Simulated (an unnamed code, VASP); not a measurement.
## Two plane-wave programs on H5W20CN

INCAR

```
ALGO = Fast ; DIPOL = 0.5 0.5 0.479
EDIFF = 1E-7 ; ENCUT = 520
GGA = PE ; IDIPOL = 3
ISIF = 2 ; ISMEAR = 0
IVDW = 12 ; LASPH = True
LCHARG = False ; LDIPOL = True
LREAL = Auto ; LWAVE = False
NBANDS = 166 ; NELM = 80
PREC = Accurate ; SIGMA = 0.1
```

KPOINTS

```
k-points
0
Gamma
  3 3 1
```

POSCAR

```
H5W20CN
1.0
    6.3187499463      0.0000000000      0.0000000000
    0.0000000000      6.3187499463      0.0000000000
    0.0000000000      0.0000000000     26.5332499463
W C N H
20 1 1 5
Direct
    0.2500000000      0.7500000000      0.3015084852
    0.2500000000      0.2500000000      0.3015084852
    0.7500000000      0.7500000000      0.3015084852
    0.7500000000      0.2500000000      0.3015084852
    0.5000000000      0.5000000000      0.3610446329
    0.5000000000      0.0000000000      0.3610446329
    0.0000000000      0.5000000000      0.3610446329
    0.0000000000      0.0000000000      0.3610446329
    0.7513553562      0.2513205556      0.4206138184
    0.7483878638      0.7481499067      0.4206874019
    0.2482460319      0.2482838515      0.4206389493
    0.2521982808      0.7521715524      0.4206413749
   -0.0035842112     -0.0053098377      0.4810377975
    0.0042286332      0.5042103641      0.4808685983
    0.5046864568      0.0045393266      0.4805724869
    0.4946250233      0.4962567760      0.4809787028
    0.2769455679      0.7772029730      0.5394811576
    0.2200267895      0.2209118600      0.5370999815
    0.7207044672      0.7197581803      0.5370934343
    0.7797810223      0.2792780407      0.5376409085
    0.3825527760     -0.1888394674      0.6592389050
    0.2255565650     -0.2673835989      0.6222831310
    0.4026648542     -0.0180438836      0.6536802152
    0.5350112526     -0.2656018939      0.6512714307
    0.3337355881     -0.2219883813      0.6982332385
    0.0801383064     -0.1980119021      0.6281022074
    0.2014159590     -0.4280080342      0.6261107021
```

Input for the unnamed code:

```yaml
crystal:
  lattice:
    - [6.3187499463, 0.0, 0.0]
    - [0.0, 6.3187499463, 0.0]
    - [0.0, 0.0, 26.5332499463]
  atoms:
    - { symbol: W, position: [0.25, 0.75, 0.3015084852] }
    - { symbol: W, position: [0.25, 0.25, 0.3015084852] }
    - { symbol: W, position: [0.75, 0.75, 0.3015084852] }
    - { symbol: W, position: [0.75, 0.25, 0.3015084852] }
    - { symbol: W, position: [0.5, 0.5, 0.3610446329] }
    - { symbol: W, position: [0.5, 0.0, 0.3610446329] }
    - { symbol: W, position: [0.0, 0.5, 0.3610446329] }
    - { symbol: W, position: [0.0, 0.0, 0.3610446329] }
    - { symbol: W, position: [0.7513553562, 0.2513205556, 0.4206138184] }
    - { symbol: W, position: [0.7483878638, 0.7481499067, 0.4206874019] }
    - { symbol: W, position: [0.2482460319, 0.2482838515, 0.4206389493] }
    - { symbol: W, position: [0.2521982808, 0.7521715524, 0.4206413749] }
    - { symbol: W, position: [-0.0035842112, -0.0053098377, 0.4810377975] }
    - { symbol: W, position: [0.0042286332, 0.5042103641, 0.4808685983] }
    - { symbol: W, position: [0.5046864568, 0.0045393266, 0.4805724869] }
    - { symbol: W, position: [0.4946250233, 0.496256776, 0.4809787028] }
    - { symbol: W, position: [0.2769455679, 0.777202973, 0.5394811576] }
    - { symbol: W, position: [0.2200267895, 0.22091186, 0.5370999815] }
    - { symbol: W, position: [0.7207044672, 0.7197581803, 0.5370934343] }
    - { symbol: W, position: [0.7797810223, 0.2792780407, 0.5376409085] }
    - { symbol: C, position: [0.382552776, -0.1888394674, 0.659238905] }
    - { symbol: "N", position: [0.225556565, -0.2673835989, 0.622283131] }
    - { symbol: H, position: [0.4026648542, -0.0180438836, 0.6536802152] }
    - { symbol: H, position: [0.5350112526, -0.2656018939, 0.6512714307] }
    - { symbol: H, position: [0.3337355881, -0.2219883813, 0.6982332385] }
    - { symbol: H, position: [0.0801383064, -0.1980119021, 0.6281022074] }
    - { symbol: H, position: [0.201415959, -0.4280080342, 0.6261107021] }
basis:
  ecutwfc: 420
kpoints:
  mp_grid: { grid: [3, 3, 1] }
hamiltonian:
  xc: pbe
  dispersion: d3bj
scf:
  occupations: { method: gaussian, width: 0.1 }
output:
  forces: true
  eigenvalues: true
  write_density: true
  volumetric_format: npy
efield:
  axis: 3
  dipole_correction: true
  ramp_width: 0.04
```

Alike in both runs: task single point; functional PBE; dispersion D3(BJ); k mesh 3 × 3 × 1; occupations gaussian, width 0.1 eV; no spin polarisation.

|  | VASP | unnamed code |
| --- | --- | --- |
| version | VASP 6.6.1 | unnamed code |
| potentials or method | VASP PAW PBE potentials, release 64 (W_sv, C, N, H) | scalar-relativistic, plane waves, PAW |
| plane-wave cutoff (eV) | 520 | 420 |
| valence electrons in the cell | 294 | 294 |

```csv
,VASP,unnamed code,unnamed code less VASP
gap on the k mesh at the Fermi level (eV),none,none,-
rms of the force components (eV/Å),0.420,0.422,+0.0023
```

Atom by atom the forces differ by 0.018 eV/Å (rms over components). A gap of «none» marks a metal or a gap that the smearing closes.

Spin-orbit coupling is off throughout.

Cost of the runs:

|  | unnamed code | VASP |
| --- | --- | --- |
| wall time | 46 s | not given |
| run on | 4 threads | 1 core |
| processor | Intel Xeon at 2.5 GHz (Skylake/Cascade Lake) | virtual AMD Turin |
| launch command | `dft run input.yaml --threads 4 --pin off --max-ram 10240MiB --backend cpu --events-out ev --progress --plain --runs-dir out` | `mpirun -np 1 vasp_std > vasp.out` |

Each time is that of a single run on a shared host, so it is rough. A run may also have computed things that aren't shown. The unnamed code was a development build. These times show the scale of the cost.
